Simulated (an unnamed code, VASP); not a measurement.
Two plane-wave programs on BP

```xyz
2
Lattice="0.0000 2.2690 2.3144 2.2690 0.0000 2.3144 2.2690 2.2690 0.0000" Properties=species:S:1:pos:R:3 pbc="T T T"
B     0.0000    0.0000    0.0000
P     1.1345    1.1345    1.1572
```

Change from the starting cell: z stretched by +2 %, ions relaxed.

Alike in both runs: functional PBE; k mesh 16 × 16 × 16; occupations fermi-dirac, width 0.02 eV; no spin polarisation.

The unnamed code relaxed the structure, and its values are those at the end. VASP's run is a single point on that final structure, the one shown.

```csv
,VASP,unnamed code
version,VASP 6.6.1,unnamed code
potentials or method,"VASP PAW PBE potentials, release 64 (B, P)","plane-wave PAW, scalar-relativistic"
plane-wave cutoff (eV),500,420
valence electrons in the cell,8,8
```

|  | VASP | unnamed code | unnamed code less VASP |
| --- | --- | --- | --- |
| gap on the k mesh at the Fermi level (eV) | 1.13 | 1.14 | +0.004 |
| pressure (GPa) | -2.3 | -2.0 | +0.21 |

The unnamed code's warnings: stress scf threshold loose.

Cost of the runs:

- unnamed code: 34 s of wall time on 1 thread of an Intel Xeon at 2.5 GHz (Skylake/Cascade Lake), started by `dft run input.yaml --threads 1 --pin off --max-ram 3072MiB --backend cpu --events-out ev --progress --plain --runs-dir out`.

Each run was timed once on a host shared with other jobs, which can slow it. The unnamed code's time covers its whole relaxation. The unnamed code was a development build.
